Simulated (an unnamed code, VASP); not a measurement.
## Two plane-wave programs on WS2

```xyz
3
Lattice="1.5859 0.9156 6.2375 -1.5859 0.9156 6.2375 0.0000 -1.8312 6.2375" Properties=species:S:1:pos:R:3 pbc="T T T"
W     0.0000    0.0000   -0.0002
S     0.0000    0.0000    7.7993
S     0.0000    0.0000    4.6759
```

Alike in both runs: task single point; functional PBE; k mesh 6 × 6 × 6; occupations gaussian, width 0.001 eV; no spin polarisation.

```csv
,VASP,unnamed code
version,VASP 6.6.1,unnamed code
potentials or method,"VASP PAW PBE potentials, release 64 (W_sv, S)",plane waves
plane-wave cutoff (eV),500,420
valence electrons in the cell,26,26
```

VASP gave:

- gap on the k mesh at the Fermi level (eV): 1.09
- pressure (GPa): 3.2
- traceless stress, the component that is largest in VASP (GPa): 0.92
- rms of the force components (eV/Å): 0.095

Problem. What did the unnamed code give for the same quantities?

Solution. gap on the k mesh at the Fermi level (eV): 1.08; pressure (GPa): 3.3; traceless stress, the component that is largest in VASP (GPa): 0.92; rms of the force components (eV/Å): 0.094.

Atom by atom the forces differ by 0.001 eV/Å (rms over components). The functional is the same, so the differences come from potentials, cutoffs and numerics.

Spin-orbit coupling is off throughout.

Run times:

- unnamed code: 0.95 s of wall time on 4 threads of an Arm Neoverse V1, started by `dft run input.yaml --threads 4 --pin off --max-ram 3686MiB --backend cpu --events-out ev --progress --plain --runs-dir out`.

Each run was timed once on a host shared with other jobs, which can slow it. A run may also have computed things that aren't shown. The unnamed code was a development build.
